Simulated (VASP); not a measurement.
Write the native input for VASP 6.6.1 that does the following.

* Task: single point
* Functional: LDA
* Potentials or basis: VASP PAW LDA potentials, release 64 (Zn)
* Cutoff: 500 eV
* k mesh: 13 × 13 × 6
* Occupations: fermi-dirac, width 0.15 eV
* Spin: no spin polarisation
* Dipole correction: no
* Further INCAR settings: ALGO = Normal; EDIFF = 1e-06; NBANDS = 19

The structure of Zn lies in POSCAR:

```
Zn
1.0
    2.6700000000      0.0000000000      0.0000000000
   -1.3350000000      2.3122880000      0.0000000000
    0.0000000000      0.0000000000      4.9660000000
Zn
2
Direct
    0.3333333333      0.6666666667      0.2500000000
    0.6666666667      0.3333333333      0.7500000000
```

These files were run (other wordings do the same):

INCAR

```
  PREC = Accurate
  ENCUT = 500
  EDIFF = 1E-6
  ISMEAR = -1
  SIGMA = 0.15
  LREAL = F
  LASPH = T
  NELM = 120
  ALGO = Normal
  ISIF = 2
  LWAVE = F
  LCHARG = F
  GGA = CA
  NBANDS = 19
  GGA_COMPAT = F
```

KPOINTS

```
Automatic mesh
0
Gamma
  13 13 6
```

Potentials or basis: VASP PAW LDA potentials, release 64 (Zn).

The run is started by

```console
$ cat potpaw_LDA.64/Zn/POTCAR > POTCAR
$ mpirun -np 1 vasp_std > vasp.out
```

Results of the run:

```
Pressure               : -8.8 GPa
Band gap on the k mesh : zero (bands 12 and 13 overlap by 4.19 eV)
```

Caveat: the cell stands under tension.

Run time: 21 s on 1 thread of Intel Xeon 8481C (shared host), peak memory 0.15 GiB.
